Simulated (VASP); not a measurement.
# Ge (Fd-3m) in VASP: further runs

The runs below take Ge through relaxation of cell and atoms, with r2SCAN.

Program: VASP 6.6.1. These are calculated values, not measurements. Logs are shortened: lines on timing, memory, paths and dates and some standing lists are left out, and cuts for length are marked.

### Step 1. The cell of the first run

The structure is cubic, space group Fd-3m (No. 227). Conventional cell: a = 5.658 Å, b = 5.658 Å, c = 5.658 Å, α = 90.00°, β = 90.00°, γ = 90.00°. Within 3.2 Å of Ge (site symmetry -43m) lie 4 Ge at 2.45 Å.

### Step 2. Relaxation of cell and atoms, r2SCAN

File POSCAR:

```
Ge
1.0
    0.0000000000      2.8289100000      2.8289100000
    2.8289100000      0.0000000000      2.8289100000
    2.8289100000      2.8289100000      0.0000000000
Ge
2
Direct
    0.5000000000      0.5000000000      0.5000000000
    0.7500000000      0.7500000000      0.7500000000
```

File INCAR.step1:

```
PREC     = Accurate       # precision mode
ENCUT    = 600            # plane-wave cutoff, eV
ISMEAR   = -1             # smearing method
SIGMA    = 0.1            # smearing width, eV
LREAL    = F              # projectors in reciprocal space
LASPH    = T              # aspherical terms in the spheres
NELM     = 60             # most SCF steps
GGA      = PE             # functional
ALGO     = Normal         # electronic algorithm
EDIFF    = 1E-4           # SCF threshold, eV
LWAVE    = T              # write WAVECAR
LCHARG   = F              # write CHGCAR
```

File INCAR.step2:

```
PREC     = Accurate       # precision mode
ENCUT    = 600            # plane-wave cutoff, eV
EDIFF    = 1E-6           # SCF threshold, eV
ISMEAR   = -1             # smearing method
SIGMA    = 0.1            # smearing width, eV
LREAL    = F              # projectors in reciprocal space
LASPH    = T              # aspherical terms in the spheres
NELM     = 60             # most SCF steps
ALGO     = Normal         # electronic algorithm
ISIF     = 3              # what is computed and relaxed
LWAVE    = F              # write WAVECAR
LCHARG   = F              # write CHGCAR
METAGGA  = R2SCAN         # meta-GGA
LMIXTAU  = T            
IBRION   = 2              # ionic algorithm
NSW      = 100            # ionic steps
EDIFFG   = -0.002         # ionic threshold
ISTART   = 1
```

File KPOINTS:

```
Automatic mesh
0
Gamma
  14 14 14
```

Potentials or basis: VASP PAW PBE potentials, release 64 (Ge_d).

Started as:

```bash
$ cat potpaw_PBE.64/Ge_d/POTCAR > POTCAR
$ cp INCAR.step1 INCAR
$ mpirun -np 1 vasp_std > vasp.out
$ cp INCAR.step2 INCAR
$ mpirun -np 1 vasp_std > vasp.out
```

OUTCAR:

```text
PREC = Accurate
   ENCUT = 600
   EDIFF = 1E-6
   ISMEAR = -1
   LREAL = F
   LASPH = T
   NELM = 60
   ISIF = 3
   METAGGA = R2SCAN
   IBRION = 2
   NSW = 100
   EDIFFG = -0.002
   ISTART = 1

 ion  position               nearest neighbor table
   1  0.500  0.500  0.500-   2 2.45   2 2.45   2 2.45   2 2.45
   2  0.750  0.750  0.750-   1 2.45   1 2.45   1 2.45   1 2.45

  LATTYP: Found a face centered cubic cell.
 ALAT       =     5.6578200000

  Lattice vectors:

 A1 = (   0.0000000000,   2.8289100000,   2.8289100000)
 A2 = (   2.8289100000,   0.0000000000,   2.8289100000)
 A3 = (   2.8289100000,   2.8289100000,   0.0000000000)

Analysis of symmetry for initial positions (statically):
=====================================================================
 Subroutine PRICEL returns:
 Original cell was already a primitive cell.

 Routine SETGRP: Setting up the symmetry group for a
 face centered cubic supercell.

 Subroutine GETGRP returns: Found 48 space group operations
 (whereof 24 operations were pure point group operations)
 out of a pool of 48 trial point group operations.

The static configuration has the point symmetry T_d .
 The point group associated with its full space group is O_h .

Analysis of symmetry for dynamics (positions and initial velocities):
=====================================================================
 Subroutine PRICEL returns:
 Original cell was already a primitive cell.

 Routine SETGRP: Setting up the symmetry group for a
 face centered cubic supercell.

 Subroutine GETGRP returns: Found 48 space group operations
 (whereof 24 operations were pure point group operations)
 out of a pool of 48 trial point group operations.

The dynamic configuration has the point symmetry T_d .
 The point group associated with its full space group is O_h .

 Subroutine INISYM returns: Found 48 space group operations
 (whereof 24 operations are pure point group operations),
 and found     1 'primitive' translations

----------------------------------------------------------------------------------------

                                     Primitive cell

  volume of cell :      45.2780

  direct lattice vectors                    reciprocal lattice vectors
     0.000000000  2.828910000  2.828910000    -0.176746521  0.176746521  0.176746521
     2.828910000  0.000000000  2.828910000     0.176746521 -0.176746521  0.176746521
[... 93 lines left out ...]
   POTIM  = 0.5000    time-step for ionic-motion
   TEBEG  =    0.0;   TEEND  =   0.0 temperature during run
   PSTRESS=    0.0 pullay stress
   NELECT =      28.0000    total number of electrons
   NUPDOWN=      -1.0000    fix difference up-down
   EMIN   =  10.00;   EMAX   =-10.00  energy-range for DOS
   EFERMI =   0.00;   METHOD = LEGACY
   ISMEAR =    -1;   SIGMA  =   0.10  broadening in eV -4-tet -1-fermi 0-gaus
   EFERMI_NEDOS =   21; number of points for ismear=-14 and -15
   IALGO  =     38    algorithm
   IMIX   =      4    mixing-type and parameters
     AMIX     =   0.40;   BMIX     =  1.00
     AMIX_MAG =   1.60;   BMIX_MAG =  1.00
  volume/ion in A,a.u.               =      22.64       152.78
  Fermi-wavevector in a.u.,A,eV,Ry     =   1.394756  2.635708 26.468033  1.945346
  Thomas-Fermi vector in A             =   2.518275
   LORBIT       =      0    0 simple, 1 ext, 2 COOP (PROOUT), +10 PAW based schemes
   METAGGA = R2SCAN    functional components
   LHFCALC =     F    Hartree Fock is set to
   AEXX    =    0.0000 exact exchange contribution
   IVDW    =     0    specifies the selected vdW correction
   LEPSILON=     F    determine dielectric tensor
   LRPA    =     F    only Hartree local field effects (RPA)
 conjugate gradient relaxation of ions
 non-spin polarized calculation
  energy-cutoff  :      600.00
  volume of cell :       45.28
 maximum number of plane-waves:      1526
   NGX = 15   NGY = 15   NGZ = 15

--------------------------------------- Ionic step        1  -------------------------------------------

 number of electron      28.0000013 magnetization

 Free energy of the ion-electron system (eV)
  ---------------------------------------------------
  ext. energy  EPLUGINS =         0.00000000
  ---------------------------------------------------
  free energy    TOTEN  =       -27.74541503 eV

  energy without entropy =      -27.74460688  energy(sigma->0) =      -27.74501096

------------------------ aborting loop because EDIFF is reached ----------------------------------------

  FORCE on cell =-STRESS in cart. coord.  units (eV):
  Direction    XX          YY          ZZ          XY          YZ          ZX
  --------------------------------------------------------------------------------------
  -------------------------------------------------------------------------------------
  Total        0.2313046      0.2313046      0.2313046      0.0000000      0.0000000      0.0000000
  in kB        8.1847894      8.1847894      8.1847894      0.0000000      0.0000000      0.0000000
  external PRESSURE =       8.1847894 kB  Pullay stress =       0.0000000 kB
[... 95 lines left out ...]
--------------------------------------- Ionic step        4  -------------------------------------------

 number of electron      28.0000021 magnetization

 Free energy of the ion-electron system (eV)
  ---------------------------------------------------
  ext. energy  EPLUGINS =         0.00000000
  ---------------------------------------------------
  free energy    TOTEN  =       -27.74659650 eV

  energy without entropy =      -27.74567018  energy(sigma->0) =      -27.74613334

 E-fermi :   4.8908     XC(G=0): -10.7629

 val. band max:        4.6928562763   @ k =   0.0000   0.0000   0.0000
 cond. band min:       4.9914446409   @ k =   0.0000   0.0000   0.0000
 fundamental gap:      0.2985883646
 Fermi energy:         4.8907581979

 k-point     1 :       0.0000    0.0000    0.0000
  band No.  band energies     occupation
      1     -20.7856      2.00000
      2     -20.7856      2.00000
      3     -20.7856      2.00000
      4     -20.7470      2.00000
      5     -20.7470      2.00000
      6     -20.5355      2.00000
[... 481 lines left out ...]
      5     -20.6941      2.00000
      6     -20.5991      2.00000
[... 10 lines left out ...]
     17       9.8605      0.00000
     18       9.9712      0.00000

 [... further k-points ...]

------------------------ aborting loop because EDIFF is reached ----------------------------------------

  FORCE on cell =-STRESS in cart. coord.  units (eV):
  Direction    XX          YY          ZZ          XY          YZ          ZX
  --------------------------------------------------------------------------------------
  -------------------------------------------------------------------------------------
  Total       -0.0009780     -0.0009780     -0.0009780      0.0000000      0.0000000     -0.0000000
  in kB       -0.0342310     -0.0342310     -0.0342310      0.0000000      0.0000000     -0.0000000
  external PRESSURE =      -0.0342310 kB  Pullay stress =       0.0000000 kB
[... 17 lines left out ...]
  FREE ENERGIE OF THE ION-ELECTRON SYSTEM (eV)
  ---------------------------------------------------
  free  energy   TOTEN  =       -27.7465965023 eV

  energy  without entropy=      -27.7456701822  energy(sigma->0) =      -27.74613334

 reached required accuracy - stopping structural energy minimisation
```

Wall time 9.9 min (1 thread of Intel Xeon Platinum 8259CL at 2.50GHz (Skylake/Cascade Lake), shared host); peak memory 0.25 GiB.

Results:

| Property | Result |
| --- | --- |
| Free energy | -27.7466 eV |
| Relaxed volume | 22.89 Å³/atom |
| Relaxed cell | a = 4.015 Å, b = 4.015 Å, c = 4.015 Å, α = 60.00°, β = 60.00°, γ = 60.00° |
| Space group after relaxing (to 0.1 Å) | Fd-3m (No. 227) |
| Energy gained by relaxing | 0.6 meV/atom |
| Ionic steps | 4 |
| Pressure after relaxing | 0.0 GPa |
| Band gap on the k mesh | 0.30 eV |

The path:
```csv
step,energy change (eV),largest force (eV/Å),pressure (GPa),volume (Å³)
1,0.0000,0.0000,0.82,45.28
2,-0.0008,0.0000,-0.32,46.04
3,-0.0012,0.0000,0.03,45.76
4,-0.0012,0.0000,0.00,45.78
```

Final structure:
```xyz
2
Lattice="0.0000 2.8393 2.8393 2.8393 0.0000 2.8393 2.8393 2.8393 0.0000" Properties=species:S:1:pos:R:3 pbc="T T T"
Ge    2.8393    2.8393    2.8393
Ge    4.2589    4.2589    4.2589
```

Caveat: the PAW data sets were made with another functional, which shifts forces and pressure a little.

### Step 3. Relaxation of cell and atoms, r2SCAN

POSCAR is that of step 2.

File INCAR.step1:

```
  PREC = Accurate
  ENCUT = 600
  ISMEAR = 0
  SIGMA = 0.01
  LREAL = False
  LASPH = True
  NELM = 100
  GGA = PE
  ALGO = Normal
  EDIFF = 1E-4
  LWAVE = True
  LCHARG = False
```

File INCAR.step2:

```
  PREC = Accurate
  ENCUT = 600
  EDIFF = 1E-6
  ISMEAR = 0
  SIGMA = 0.01
  LREAL = False
  LASPH = True
  NELM = 100
  ALGO = Normal
  ISIF = 3
  LWAVE = False
  LCHARG = False
  METAGGA = R2SCAN
  LMIXTAU = True
  IBRION = 2
  NSW = 100
  EDIFFG = -0.002
  ISTART = 1
```

File KPOINTS:

```
regular mesh
0
Gamma
  14 14 14
```

Potentials or basis: VASP PAW PBE potentials, release 64 (Ge_d).

Started as:

```bash
$ cat potpaw_PBE.64/Ge_d/POTCAR > POTCAR
$ cp INCAR.step1 INCAR
$ mpirun -np 1 vasp_std > vasp.out
$ cp INCAR.step2 INCAR
$ mpirun -np 1 vasp_std > vasp.out
```

It took 12 min on 1 thread of Intel Xeon Platinum 8259CL at 2.50GHz (Skylake/Cascade Lake), shared host; peak memory 0.25 GiB.

The run converged. Its results:

| Item | Value |
| --- | --- |
| Free energy | -27.7464 eV |
| Relaxed volume | 22.88 Å³/atom |
| Relaxed cell | a = 4.015 Å, b = 4.015 Å, c = 4.015 Å, α = 60.00°, β = 60.00°, γ = 60.00° |
| Space group after relaxing (to 0.1 Å) | Fd-3m (No. 227) |
| Energy gained by relaxing | 0.6 meV/atom |
| Ionic steps | 4 |
| Pressure after relaxing | 0.0 GPa |
| Band gap on the k mesh | 0.30 eV |

The path:
```csv
step,energy change (eV),largest force (eV/Å),pressure (GPa),volume (Å³)
1,0.0000,0.0000,0.80,45.28
2,-0.0008,0.0000,-0.32,46.03
3,-0.0011,0.0000,0.03,45.75
4,-0.0011,0.0000,0.00,45.77
```

Final structure:
```yaml
crystal:
  lattice:
    - [0.00000, 2.83903, 2.83903]
    - [2.83903, 0.00000, 2.83903]
    - [2.83903, 2.83903, 0.00000]
  atoms:
    - { symbol: Ge, position: [0.50000, 0.50000, 0.50000] }
    - { symbol: Ge, position: [0.75000, 0.75000, 0.75000] }
```

Levels at points of the mesh, in eV from the valence-band top:
```tsv
k point	band 10	band 11	band 12	band 13	band 14	band 15	band 16	band 17	band 18
(0.00, 0.00, 0.00)	-25.21	-13.22	0.00	0.00	0.00	0.30	2.71	2.71	2.71
(0.50, 0.00, 0.00)	-25.19	-11.05	-7.82	-1.47	-1.47	0.41	3.99	3.99	7.65
(0.50, 0.50, 0.00)	-25.17	-9.18	-9.18	-3.19	-3.19	0.99	0.99	10.01	10.01
```

Caveat: the PAW data sets were made with another functional, which shifts forces and pressure a little.
